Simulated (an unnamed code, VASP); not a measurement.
**AlFe in VASP and in the unnamed code**

The input INCAR:

```
PREC = Accurate
ENCUT = 600
EDIFF = 1E-6
ISMEAR = -1
SIGMA = 0.05
LREAL = F
LASPH = T
NELM = 150
ALGO = Normal
ISIF = 3
LWAVE = F
LCHARG = F
ISPIN = 2
MAGMOM = 3 0
LORBIT = 11
LMAXMIX = 4
GGA = PS
IVDW = 12
IBRION = 2
NSW = 60
EDIFFG = -0.01
```

KPOINTS

```
Automatic mesh
0
Gamma
  9 9 9
```

POSCAR

```
AlFe
1.0
    2.9100000000      0.0000000000      0.0000000000
    0.0000000000      2.9100000000      0.0000000000
    0.0000000000      0.0000000000      2.9100000000
Fe Al
1 1
Direct
    0.5000000000      0.5000000000      0.5000000000
    0.0000000000      0.0000000000      0.0000000000
```

The input input.yaml:

```yaml
crystal:
  lattice:
    - [2.91, 0.0, 0.0]
    - [0.0, 2.91, 0.0]
    - [0.0, 0.0, 2.91]
  atoms:
    - { symbol: Fe, position: [0.5, 0.5, 0.5], spin: 3.0 }
    - { symbol: Al, position: [0.0, 0.0, 0.0] }
hamiltonian:
  xc: pbesol
  pseudopotentials: { kind: paw }
  dispersion: d3bj
magnetization:
  spin_polarized: true
kpoints:
  mp_grid: { grid: [9, 9, 9] }
scf:
  occupations: { method: fermi_dirac, width: 0.05 }
output:
  forces: true
  stress: true
relax:
  f_tol: 0.01
  max_steps: 40
  cell: { stress_tol: 0.05 }
```

Alike in both runs: task relaxation of cell and atoms; functional PBEsol; dispersion D3(BJ); k mesh 9 × 9 × 9; occupations fermi-dirac, width 0.05 eV; collinear spin.

|  | VASP | unnamed code |
| --- | --- | --- |
| version | VASP 6.6.1 | unnamed code |
| potentials or method | VASP PAW PBE potentials, release 64 (Fe, Al) | unnamed-code PAW |
| plane-wave cutoff (eV) | 600 | 420 |
| valence electrons in the cell | 11 | 19 |

VASP gave:

| Property | Result |
| --- | --- |
| net moment per atom (μB) | 0.28 |
| size of the moment on the site where the two differ most (μB) | 0.60 |
| relaxed volume (Å³/atom) | 11.20 |
| relaxed length of the cell vector where the two differ most in proportion (Å) | 2.819 |

Problem. Estimate the unnamed code's values.

Solution. net moment per atom (μB): 0.29; size of the moment on the site where the two differ most (μB): 0.60; relaxed volume (Å³/atom): 11.18; relaxed length of the cell vector where the two differ most in proportion (Å): 2.817.

VASP's potentials were made for PBE, not for PBEsol. Site moments also hang on the region over which each program counts them. VASP's potentials hold 11 valence electrons a cell and the unnamed code's 19, so a difference there can come from the potentials and not from the codes.

Noted on the unnamed code's run: the plane-wave basis is chosen anew once the cell has moved, so the energies of steps on either side of that aren't comparable.

Time and hardware:

- unnamed code: 2.8 s of wall time on 2 threads of an AMD EPYC 9R45 (Zen 5), started by `dft run input.yaml --threads 2 --pin off --max-ram 5632MiB --backend cpu --events-out ev --progress --plain --runs-dir out`.

Each run was timed once on a shared host, so it is rough. The unnamed code's time covers its whole relaxation, of 7 steps. The unnamed code was a development build.
